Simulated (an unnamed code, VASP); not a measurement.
GaP: VASP beside the unnamed code

Contents of INCAR:

```
SYSTEM = GaP
PREC = Accurate
ENCUT = 400
EDIFF = 1E-6
ISMEAR = 0
SIGMA = 0.05
LREAL = .FALSE.
LASPH = .TRUE.
NELM = 120
ALGO = Normal
ISIF = 2
LWAVE = .FALSE.
LCHARG = .TRUE.
LDIPOL = .TRUE.
IDIPOL = 3
DIPOL = 0.5 0.5 0.409
GGA = PE
IVDW = 12
LELF = .TRUE.
LVHAR = .TRUE.
LVACPOTAV = .TRUE.
NBANDS = 26
GGA_COMPAT = .FALSE.
NELMDL = -8
```

The input KPOINTS:

```
regular mesh
0
G
  9 9 1
  0 0 0
```

Contents of POSCAR:

```
GaP
1.0
    3.8812079030      0.0000000000      0.0000000000
   -1.9406039515      3.3612246414      0.0000000000
    0.0000000000      0.0000000000     18.2936108563
Ga P
2 2
Direct
    0.3333333333      0.6666666667      0.2676784516
    0.6666666667      0.3333333333      0.5714350731
    0.6666666667      0.3333333333      0.2459875218
    1.0000000000      0.0000000000      0.5497441433
```

Input for the unnamed code:

```yaml
crystal:
  lattice:
    - [3.881207903, 0.0, 0.0]
    - [-1.9406039515, 3.3612246414, 0.0]
    - [0.0, 0.0, 18.2936108563]
  atoms:
    - { symbol: Ga, position: [0.3333333333, 0.6666666667, 0.2676784516] }
    - { symbol: P, position: [0.6666666667, 0.3333333333, 0.2459875218] }
    - { symbol: Ga, position: [0.6666666667, 0.3333333333, 0.5714350731] }
    - { symbol: P, position: [1.0, 0.0, 0.5497441433] }
basis:
  ecutwfc: 420
kpoints:
  mp_grid: { grid: [9, 9, 1] }
hamiltonian:
  xc: pbe
  pseudopotentials: { kind: paw, paw: { folder: soft_1 } }
  dispersion: d3bj
scf:
  occupations: { method: gaussian, width: 0.05 }
output:
  forces: true
  eigenvalues: true
  write_density: true
  write_potential: true
  elf: true
  volumetric_format: npy
efield:
  axis: 3
  dipole_correction: true
  ramp_width: 0.04
```

Alike in both runs: task single point; functional PBE; dispersion D3(BJ); k mesh 9 × 9 × 1; occupations gaussian, width 0.05 eV; no spin polarisation.

|  | VASP | unnamed code |
| --- | --- | --- |
| version | VASP 6.6.1 | unnamed code |
| potentials or method | VASP PAW PBE potentials, release 64 (Ga_d, P), cutoff 400 eV | scalar-relativistic, plane waves, PAW |
| valence electrons in the cell | 36 | 36 |

The unnamed code gave:

| Property | Result |
| --- | --- |
| gap on the k mesh at the Fermi level (eV) | 0.97 |
| least direct gap on the mesh (eV) | 1.40 |
| rms of the force components (eV/Å) | 0.015 |

What did VASP give for the same quantities?

gap on the k mesh at the Fermi level (eV): 0.99; least direct gap on the mesh (eV): 1.41; rms of the force components (eV/Å): 0.016.

The unnamed code's warnings: xc potential rough in thin density.

Time and hardware:

|  | VASP | unnamed code |
| --- | --- | --- |
| wall time | not given | 16 s |
| run on | 1 core | 1 thread |
| processor | AMD EPYC 7R43 (Zen 3) | Arm Neoverse N1 |
| launch command | `mpirun -np 1 vasp_std > vasp.out` | `dft run input.yaml --threads 1 --pin off --max-ram 3072MiB --backend cpu --events-out ev --progress --plain --runs-dir out` |

Each time is that of a single run on a shared host, so it is rough. A time includes anything else that the run computed. The unnamed code was a development build. These times show the scale of the cost.
